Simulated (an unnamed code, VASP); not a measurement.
# One calculation of IrO2, two programs

```
CELL_PARAMETERS angstrom
4.52882 0.00000 0.00000
0.00000 4.52882 0.00000
0.00000 0.00000 3.17984
ATOMIC_POSITIONS crystal
Ir 0.00000 0.00000 0.00000
Ir 0.50000 0.50000 0.50000
O 0.30842 0.30842 0.00000
O 0.19158 0.80842 0.50000
O 0.69158 0.69158 0.00000
O 0.80842 0.19158 0.50000
```

Alike in both runs: functional PBE; k mesh 8 × 8 × 12; occupations gaussian, width 0.1 eV; no spin polarisation.

The unnamed code relaxed the structure, and its values are those at the end. VASP's run is a single point on that final structure, the one shown.

|  | VASP | unnamed code |
| --- | --- | --- |
| version | VASP 6.6.1 | unnamed code |
| potentials or method | VASP PAW PBE potentials, release 64 (Ir_sv_GW, O) | scalar-relativistic, plane waves, PAW |
| plane-wave cutoff (eV) | 700 | 420 |
| valence electrons in the cell | 58 | 58 |

|  | VASP | unnamed code | unnamed code less VASP |
| --- | --- | --- | --- |
| gap on the k mesh at the Fermi level (eV) | none | none | - |
| pressure (GPa) | -0.3 | 0.0 | +0.35 |
| rms of the force components (eV/Å) | 0.004 | 0.000 | -0.0035 |

A gap of «none» marks a metal or a gap that the smearing closes. The functional is the same, so the differences come from potentials, cutoffs and numerics.

Neither program's run includes spin-orbit coupling.

Cost of the runs:

|  | unnamed code | VASP |
| --- | --- | --- |
| wall time | 50 s | not given |
| run on | 2 threads | 1 core |
| processor | Arm Neoverse V2 | Intel Xeon Platinum 8488C (Sapphire Rapids) |
| launch command | `dft run input.yaml --threads 2 --pin off --max-ram 5120MiB --backend cpu --events-out ev --progress --plain --runs-dir out` | `mpirun -np 1 vasp_std > vasp.out` |

Each run was timed once on a shared host, so it is rough. The unnamed code's time covers its whole relaxation, of 8 steps. The unnamed code was a development build. These times show the scale of the cost.
